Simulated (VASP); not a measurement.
Input of a VASP 6.6.1 run:

INCAR

```
SYSTEM = Tb2Y2H
  ALGO = Normal
  EDIFF = 1E-6
  ENCUT = 500
  GGA = PE
  GGA_COMPAT = .FALSE.
  ISIF = 2
  ISMEAR = 0
  LASPH = .TRUE.
  LCHARG = .FALSE.
  LMAXMIX = 6
  LREAL = .FALSE.
  LWAVE = .FALSE.
  NBANDS = 28
  NELM = 200
  PREC = Accurate
  SIGMA = 0.1
```

Contents of KPOINTS:

```
k-points
0
G
  6 6 6
  0 0 0
```

The input POSCAR:

```
Tb2Y2H
1.0
   -2.2393828000      2.2393828000      5.4018958300
    2.2393828000     -2.2393828000      5.4018958300
    2.2393828000      2.2393828000     -5.4018958300
Tb Y H
2 2 1
Direct
    0.3700000000      0.3700000000      0.0000000000
    0.6300000000      0.6300000000      0.0000000000
    0.7500000000      0.2500000000      0.5000000000
    0.2500000000      0.7500000000      0.5000000000
    0.0000000000      0.0000000000      0.0000000000
```

Potentials or basis: VASP PAW PBE potentials, release 64 (Tb_3, Y_sv, H), 4f in core.

Launch:

```bash
$ cat potpaw_PBE.64/Tb_3/POTCAR potpaw_PBE.64/Y_sv/POTCAR potpaw_PBE.64/H/POTCAR > POTCAR
$ mpirun -np 1 vasp_std > vasp.out
```

Problem. Estimate the pressure.

Solution. 22.7 GPa.

Problem. Estimate the largest force.

Solution. 3.370 eV/Å.

Forces on the atoms (eV/Å):
```
Tb   0.000  0.000  3.370
Tb   0.000  0.000 -3.370
Y    0.000  0.000  0.000
Y    0.000  0.000  0.000
H    0.000  0.000  0.000
```

Caveat: the stress differs along the axes, from 18 to 25 GPa; spin-orbit coupling is left out, which moves the levels of the heavy elements; the 4f electrons are frozen in the core, so they carry no moment and show no levels; forces of over 1 eV/Å act on the atoms, so gaps and moduli don't describe the material at rest. Spin polarisation is off, so any magnetic state and its effect on volume and gap are missing.

Cost: the PBE single point behind this (5 atoms in its input) needed 1.7 min (wall time) on one MPI rank of Intel Xeon Platinum 8375C (Ice Lake). The host was shared with other jobs, which can slow a run.
